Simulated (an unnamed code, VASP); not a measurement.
One calculation of BN, two programs

INCAR

```
SYSTEM = BN
PREC = Accurate
ENCUT = 600
EDIFF = 1E-7
ISMEAR = 0
SIGMA = 0.02
LREAL = .FALSE.
LASPH = .TRUE.
NELM = 120
ALGO = Normal
ISIF = 3
LWAVE = .FALSE.
LCHARG = .FALSE.
GGA = PS
IBRION = 2
NSW = 100
EDIFFG = -0.002
GGA_COMPAT = .FALSE.
NELMIN = 4
```

File KPOINTS:

```
regular mesh
0
G
  12 12 6
  0 0 0
```

POSCAR

```
BN
1.0
    2.5539396000      0.0000000000      0.0000000000
   -1.2769698000      2.2117765700      0.0000000000
    0.0000000000      0.0000000000      4.2268550000
B N
2 2
Direct
    0.6666666700      0.3333333300      0.9997240000
    0.3333333300      0.6666666700      0.4997240000
    0.6666666700      0.3333333300      0.6252760000
    0.3333333300      0.6666666700      0.1252760000
```

Input for the unnamed code:

```yaml
crystal:
  lattice:
    - [2.5539396, 0.0, 0.0]
    - [-1.2769698, 2.21177657, 0.0]
    - [0.0, 0.0, 4.226855]
  atoms:
    - { symbol: B, position: [0.66666667, 0.33333333, 0.999724] }
    - { symbol: B, position: [0.33333333, 0.66666667, 0.499724] }
    - { symbol: "N", position: [0.66666667, 0.33333333, 0.625276] }
    - { symbol: "N", position: [0.33333333, 0.66666667, 0.125276] }
basis:
  ecutwfc: 420
kpoints:
  mp_grid: { grid: [12, 12, 6] }
hamiltonian:
  xc: pbesol
  pseudopotentials: { kind: paw, paw: { folder: soft_1 } }
scf:
  occupations: { method: gaussian, width: 0.02 }
output:
  forces: true
  stress: true
  eigenvalues: true
  write_density: true
  write_potential: true
  elf: true
  volumetric_format: npy
relax:
  adjacent_minimum: "off"
  f_tol: 0.002
  max_steps: 80
  cell: { stress_tol: 0.02 }
```

Alike in both runs: task relaxation of cell and atoms; functional PBEsol; k mesh 12 × 12 × 6; occupations gaussian, width 0.02 eV; no spin polarisation.

|  | VASP | unnamed code |
| --- | --- | --- |
| version | VASP 6.6.1 | unnamed code |
| potentials or method | VASP PAW PBE potentials, release 64 (B, N) | scalar-relativistic, plane waves, PAW |
| plane-wave cutoff (eV) | 600 | 420 |
| valence electrons in the cell | 16 | 16 |

```tsv
	VASP	unnamed code	unnamed code less VASP
gap on the k mesh at the Fermi level, each at its own relaxed structure (eV)	4.95	4.96	+0.013
relaxed volume (Å³/atom)	5.88	5.87	-0.007
relaxed length of the cell vector where the two differ most in proportion (Å)	2.542	2.541	-0.0011
```

VASP's potentials were made for PBE, not for PBEsol, and the unnamed code warns of the same on its side.

Time and hardware:

|  | unnamed code | VASP |
| --- | --- | --- |
| wall time | 5.2 s | not given |
| run on | 4 threads | 1 core |
| processor | Arm Neoverse V2 | Intel Xeon 8259CL |
| launch command | `dft run input.yaml --threads 4 --pin off --max-ram 10240MiB --backend cpu --events-out ev --progress --plain --runs-dir out` | `mpirun -np 1 vasp_std > vasp.out` |

Each run was timed once on a host shared with other jobs, which can slow it. The unnamed code's time covers its whole relaxation, of 8 steps. The unnamed code was a development build. These times show the scale of the cost.
